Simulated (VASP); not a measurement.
Write the native input for VASP 6.6.1 that does the following.

```yaml
Task: single point
Functional: PBE
Potentials_or_basis: VASP PAW PBE potentials, release 64 (Ho_3, N), 4f in core
Cutoff: 600 eV
k_mesh: 5 × 5 × 5
Occupations: gaussian, width 0.2 eV
Spin: no spin polarisation
Dipole_correction: no
Further_INCAR_settings: ALGO = Normal; EDIFF = 1e-06; NBANDS = 24
```

The structure of Ho3N lies in POSCAR:

```
Ho3N
1.0
   -2.8471136528      2.8471136528      2.8315996810
    2.8471136528     -2.8471136528      2.8315996810
    2.8471136528      2.8471136528     -2.8315996810
Ho N
3 1
Direct
    0.5000000000      0.0000000000      0.5000000000
    0.0000000000      0.5000000000      0.5000000000
    0.0000000000      0.0000000000      0.0000000000
    0.5000000000      0.5000000000      0.0000000000
```

The cell was generated, and may not be a known phase.

The input as run:

INCAR

```
PREC = Accurate ; ENCUT = 600
EDIFF = 1E-6 ; ISMEAR = 0
SIGMA = 0.2 ; LREAL = False
LASPH = True ; NELM = 200
ALGO = Normal ; ISIF = 2
LWAVE = False ; LCHARG = False
GGA = PE ; NBANDS = 24
GGA_COMPAT = False ; LMAXMIX = 6
```

KPOINTS

```
Automatic mesh
0
Gamma
  5 5 5
```

Potentials or basis: VASP PAW PBE potentials, release 64 (Ho_3, N), 4f in core.

Command:

```sh
$ cat potpaw_PBE.64/Ho_3/POTCAR potpaw_PBE.64/N/POTCAR > POTCAR
$ mpirun -np 1 vasp_std > vasp.out
```

It gave:

| Item | Value |
| --- | --- |
| Pressure | 0.8 GPa |
| Band gap on the k mesh | zero (bands 16 and 17 overlap by 1.98 eV) |

Caveat: spin-orbit coupling is left out, which moves the levels of the heavy elements; the 4f electrons are frozen in the core, so they carry no moment and show no levels; the run has no spin polarisation.

Run time: 32 s on 1 thread of Intel(R) Xeon(R) 6975P-C (Granite Rapids) (shared host), peak memory 0.25 GiB.
